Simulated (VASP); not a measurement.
# BP in VASP: single point with PBEsol

Aim: the single point of BP with PBEsol.

Everything below comes from runs of VASP 6.6.1. Logs are shortened: lines on timing, memory, paths and dates and some standing lists are left out, and cuts for length are marked.

**1. The cell of the first run**

The cell holds a slab with vacuum, 2 atoms: a = 3.170 Å, b = 3.170 Å, c = 21.720 Å, α = 90.00°, β = 90.00°, γ = 120.00°.

**2. Single point, PBEsol**

Input file INCAR:

```
  PREC = Accurate
  ENCUT = 420
  EDIFF = 1E-6
  ISMEAR = 0
  SIGMA = 0.04
  LREAL = False
  LASPH = True
  NELM = 120
  ALGO = Normal
  ISIF = 2
  LWAVE = False
  LCHARG = False
  LDIPOL = True
  IDIPOL = 3
  DIPOL = 0.5 0.5 0.647
  GGA = PS
  NBANDS = 11
  GGA_COMPAT = False
  NELMDL = -8
```

Input file KPOINTS:

```
regular mesh
0
Gamma
  12 12 1
```

Input file POSCAR:

```
BP
1.0
    3.1704088800      0.0000000000      0.0000000000
   -1.5852044400      2.7456546305      0.0000000000
    0.0000000000      0.0000000000     21.7200000000
B P
1 1
Direct
    0.3333333333      0.6666666667      0.6472599627
    0.0000000000      0.0000000000      0.6465233935
```

Potentials or basis: VASP PAW PBE potentials, release 64 (B, P).

Launch:

```console
$ cat potpaw_PBE.64/B/POTCAR potpaw_PBE.64/P/POTCAR > POTCAR
$ mpirun -np 1 vasp_std > vasp.out
```

OUTCAR:

```text
PREC = Accurate
   ENCUT = 420
   EDIFF = 1E-6
   ISMEAR = 0
   LREAL = False
   LASPH = True
   NELM = 120
   ISIF = 2
   GGA = PS
   NELMDL = -8

 ion  position               nearest neighbor table
   1  0.333  0.667  0.647-   2 1.83   2 1.83   2 1.83
   2  0.000  0.000  0.647-   1 1.83   1 1.83   1 1.83

  LATTYP: Found a hexagonal cell.
 ALAT       =     3.1704088800
 C/A-ratio  =     6.8508513640

  Lattice vectors:

 A1 = (   3.1704088800,   0.0000000000,   0.0000000000)
 A2 = (  -1.5852044400,   2.7456546305,   0.0000000000)
 A3 = (   0.0000000000,   0.0000000000,  21.7200000000)

Analysis of symmetry for initial positions (statically):
=====================================================================
 Subroutine PRICEL returns:
 Original cell was already a primitive cell.

 Routine SETGRP: Setting up the symmetry group for a
 hexagonal supercell.

 Subroutine GETGRP returns: Found  6 space group operations
 (whereof  6 operations were pure point group operations)
 out of a pool of 24 trial point group operations.

The static configuration has the point symmetry C_3v.

Analysis of symmetry for dynamics (positions and initial velocities):
=====================================================================
 Subroutine PRICEL returns:
 Original cell was already a primitive cell.

 Routine SETGRP: Setting up the symmetry group for a
 hexagonal supercell.

 Subroutine GETGRP returns: Found  6 space group operations
 (whereof  6 operations were pure point group operations)
 out of a pool of 24 trial point group operations.

The dynamic configuration has the point symmetry C_3v.

 Subroutine INISYM returns: Found  6 space group operations
 (whereof  6 operations are pure point group operations),
 and found     1 'primitive' translations

----------------------------------------------------------------------------------------

                                     Primitive cell

  volume of cell :     189.0693

  direct lattice vectors                    reciprocal lattice vectors
     3.170408880  0.000000000  0.000000000     0.315416729  0.182105934  0.000000000
    -1.585204440  2.745654630  0.000000000     0.000000000  0.364211867  0.000000000
     0.000000000  0.000000000 21.720000000     0.000000000  0.000000000  0.046040516

  length of vectors
     3.170408880  3.170408880 21.720000000     0.364211867  0.364211867  0.046040516

  position of ions in fractional coordinates (direct lattice)
     0.333333333  0.666666667  0.647259963
     0.000000000  0.000000000  0.646523393

  ion indices of the primitive-cell ions
   primitive index   ion index
                 1           1
                 2           2

----------------------------------------------------------------------------------------

 KPOINTS: regular mesh

Automatic generation of k-mesh.
 Grid dimensions read from file:
 generate k-points for:   12   12    1

 Generating k-lattice:

  Cartesian coordinates                     Fractional coordinates (reciprocal lattice)
     0.026284727  0.015175494  0.000000000     0.083333333 -0.000000000  0.000000000
     0.000000000  0.030350989  0.000000000     0.000000000  0.083333333  0.000000000
     0.000000000  0.000000000  0.046040516     0.000000000  0.000000000  1.000000000

  Length of vectors
     0.030350989  0.030350989  0.046040516

  Shift w.r.t. Gamma in fractional coordinates (k-lattice)
     0.000000000  0.000000000  0.000000000

 Subroutine IBZKPT returns following result:
 ===========================================

 Found     19 irreducible k-points:

 Following reciprocal coordinates:
            Coordinates               Weight
  0.000000  0.000000  0.000000      1.000000
  0.083333  0.000000  0.000000      6.000000
  0.166667  0.000000  0.000000      6.000000
  0.250000  0.000000  0.000000      6.000000
  0.333333  0.000000  0.000000      6.000000
  0.416667  0.000000  0.000000      6.000000
[... 11 lines left out ...]
  0.333333  0.250000  0.000000     12.000000
  0.333333  0.333333  0.000000      2.000000
   k-points           NKPTS =     19   k-points in BZ     NKDIM =     19   number of bands    NBANDS=     11
   number of dos      NEDOS =    301   number of ions     NIONS =      2
   total plane-waves  NPLWV =  86400
   dimension x,y,z NGX =    24 NGY =   24 NGZ =  150
   dimension x,y,z NGXF=    48 NGYF=   48 NGZF=  300
   ions per type =               1   1
   NGX,Y,Z   is equivalent  to a cutoff of  12.58, 12.58, 11.48 a.u.
   NGXF,Y,Z  is equivalent  to a cutoff of  25.17, 25.17, 22.96 a.u.
 SYSTEM =  unknown system
   PREC   = accura    normal or accurate (medium, high low for compatibility)
   ISTART =      0    job   : 0-new  1-cont  2-samecut
   ICHARG =      2    charge: 1-file 2-atom 10-const
   ISPIN  =      1    spin polarized calculation?
   LNONCOLLINEAR =      F non collinear calculations
   LSORBIT =      F    spin-orbit coupling
   LASPH  =      T    aspherical Exc in radial PAW
   ENCUT  =  420.0 eV  30.87 Ry    5.56 a.u.   5.30  5.30 36.29*2*pi/ulx,y,z
   NELM   =    120;   NELMIN=  2; NELMDL= -8     # of ELM steps
   EDIFF  = 0.1E-05   stopping-criterion for ELM
   LREAL  =      F    real-space projection
   EDIFFG = 0.1E-04   stopping-criterion for IOM
   NSW    =      0    number of steps for IOM
   IBRION =     -1    ionic relax: 0-MD 1-quasi-New 2-CG
   NFREE  =      0    steps in history (QN), initial steepest desc. (CG)
   ISIF   =      2    stress and relaxation
   ISYM   =      2    0-nonsym 1-usesym 2-fastsym
   POTIM  = 0.5000    time-step for ionic-motion
   TEBEG  =    0.0;   TEEND  =   0.0 temperature during run
   PSTRESS=    0.0 pullay stress
   NELECT =       8.0000    total number of electrons
   NUPDOWN=      -1.0000    fix difference up-down
   EMIN   =  10.00;   EMAX   =-10.00  energy-range for DOS
   EFERMI =   0.00;   METHOD = LEGACY
   ISMEAR =     0;   SIGMA  =   0.04  broadening in eV -4-tet -1-fermi 0-gaus
   EFERMI_NEDOS =   21; number of points for ismear=-14 and -15
   IALGO  =     38    algorithm
   IMIX   =      4    mixing-type and parameters
     AMIX     =   0.40;   BMIX     =  1.00
     AMIX_MAG =   1.60;   BMIX_MAG =  1.00
  volume/ion in A,a.u.               =      94.53       637.95
  Fermi-wavevector in a.u.,A,eV,Ry     =   0.570468  1.078028  4.427792  0.325434
  Thomas-Fermi vector in A             =   1.610532
   LORBIT       =      0    0 simple, 1 ext, 2 COOP (PROOUT), +10 PAW based schemes
   GGA     = PS    functional components
   LHFCALC =     F    Hartree Fock is set to
   AEXX    =    0.0000 exact exchange contribution
   IVDW    =     0    specifies the selected vdW correction
   LEPSILON=     F    determine dielectric tensor
   LRPA    =     F    only Hartree local field effects (RPA)
 non-spin polarized calculation
 Gauss-broadening in eV      SIGMA  =   0.04
  energy-cutoff  :      420.00
  volume of cell :      189.07
 maximum number of plane-waves:      3720
 NGX is ok and might be reduce to    24
   NGX = 11   NGY = 11   NGZ = 73

 dipolmoment           0.000000      0.000000     -0.000000 electrons x Angstroem

 number of electron       8.0000000 magnetization

 dipolmoment           0.000000      0.000000      0.000476 electrons x Angstroem

 Free energy of the ion-electron system (eV)
  ---------------------------------------------------
  ext. energy  EPLUGINS =         0.00000000
  ---------------------------------------------------
  free energy    TOTEN  =       -12.70104465 eV

  energy without entropy =      -12.70104465  energy(sigma->0) =      -12.70104465

 E-fermi :  -3.3958     XC(G=0):  -1.9884

 val. band max:       -3.6106022127   @ k =   0.3333   0.3333   0.0000
 cond. band min:      -2.7711413649   @ k =   0.3333   0.3333   0.0000
 fundamental gap:      0.8394608479
 Fermi energy:        -3.3957525006

 k-point     1 :       0.0000    0.0000    0.0000
  band No.  band energies     occupation
      1     -17.4911      2.00000
      2      -7.9532      2.00000
      3      -5.2083      2.00000
      4      -5.2083      2.00000
      5       0.1596      0.00000
      6       1.1394      0.00000
      7       1.1394      0.00000
      8       1.3395      0.00000
      9       1.5831      0.00000
     10       2.3956      0.00000
     11       2.4108      0.00000

 k-point     2 :       0.0833    0.0000    0.0000
  band No.  band energies     occupation
      1     -17.3821      2.00000
      2      -7.8347      2.00000
      3      -5.7492      2.00000
      4      -5.4237      2.00000
      5       0.2798      0.00000
      6       0.9636      0.00000
      7       1.4753      0.00000
      8       1.5878      0.00000
      9       1.7256      0.00000
     10       2.5436      0.00000
     11       2.6966      0.00000

 k-point     3 :       0.1667    0.0000    0.0000
  band No.  band energies     occupation
      1     -17.0580      2.00000
      2      -7.4817      2.00000
      3      -7.0331      2.00000
      4      -5.9183      2.00000
      5       0.4214      0.00000
      6       0.7964      0.00000
      7       1.8801      0.00000
      8       2.1416      0.00000
      9       2.7765      0.00000
     10       2.9426      0.00000
     11       3.1764      0.00000
[... 197 lines left out ...]
 k-point    18 :       0.3333    0.2500    0.0000
  band No.  band energies     occupation
      1     -14.1759      2.00000
      2     -11.5100      2.00000
      3      -9.6099      2.00000
      4      -4.1457      2.00000
      5      -2.2835      0.00000
      6       3.0104      0.00000
      7       3.0591      0.00000
      8       4.5364      0.00000
      9       5.6911      0.00000
     10       6.5031      0.00000
     11       6.6977      0.00000

 k-point    19 :       0.3333    0.3333    0.0000
  band No.  band energies     occupation
      1     -13.9020      2.00000
      2     -11.5624      2.00000
      3     -10.0823      2.00000
      4      -3.6106      2.00000
      5      -2.7711      0.00000
      6       2.6680      0.00000
      7       3.8672      0.00000
      8       4.9333      0.00000
      9       6.2645      0.00000
     10       7.2952      0.00000
     11       7.4023      0.00000

------------------------ aborting loop because EDIFF is reached ----------------------------------------

 vacuum level on the upper side and lower side of the slab       (xc-potential included)        -0.005        -0.014

  FORCE on cell =-STRESS in cart. coord.  units (eV):
  Direction    XX          YY          ZZ          XY          YZ          ZX
  --------------------------------------------------------------------------------------
  -------------------------------------------------------------------------------------
  Total        1.0292192      1.0292192     -0.0049463      0.0000000      0.0000000      0.0000000
  in kB        8.7216264      8.7216264     -0.0419153      0.0000000      0.0000000      0.0000000
  external PRESSURE =       5.8004458 kB  Pullay stress =       0.0000000 kB

 VOLUME and BASIS-vectors are now :
 -----------------------------------------------------------------------------
  energy-cutoff  :      420.00
  volume of cell :      189.07
      direct lattice vectors                 reciprocal lattice vectors
     3.170408880  0.000000000  0.000000000     0.315416729  0.182105934  0.000000000
    -1.585204440  2.745654630  0.000000000     0.000000000  0.364211867  0.000000000
     0.000000000  0.000000000 21.720000000     0.000000000  0.000000000  0.046040516

 POSITION                                       TOTAL-FORCE (eV/Angst)
 -----------------------------------------------------------------------------------
     -0.00000      1.83044     14.05849         0.000000      0.000000     -0.039670
      0.00000      0.00000     14.04249        -0.000000      0.000000      0.039670
 -----------------------------------------------------------------------------------
    total drift:                                0.000000     -0.000000     -0.000105

  FREE ENERGIE OF THE ION-ELECTRON SYSTEM (eV)
  ---------------------------------------------------
  free  energy   TOTEN  =       -12.7010446488 eV

  energy  without entropy=      -12.7010446488  energy(sigma->0) =      -12.70104465

 vacuum level on the upper side and lower side of the slab         1.495         1.486
```

It took 72 s on 1 thread of Intel Xeon 8481C, shared host; peak memory 0.26 GiB.

Results:

```
Free energy            : -12.7010 eV
Largest force          : 0.040 eV/Å
Band gap on the k mesh : 0.84 eV
```

Forces in eV/Å, atoms in the order of the input:
```
B    0.000  0.000 -0.040
P    0.000  0.000  0.040
```

Levels at points of the mesh, in eV from the valence-band top:
| k point | band 2 | band 3 | band 4 | band 5 | band 6 | band 7 |
| --- | --- | --- | --- | --- | --- | --- |
| (0.00, 0.00, 0.00) | -4.34 | -1.60 | -1.60 | 3.77 | 4.75 | 4.75 |
| (0.50, 0.00, 0.00) | -8.46 | -3.67 | -1.12 | 1.41 | 2.93 | 7.94 |

Caveat: the PAW data sets were made with another functional, which shifts forces and pressure a little.
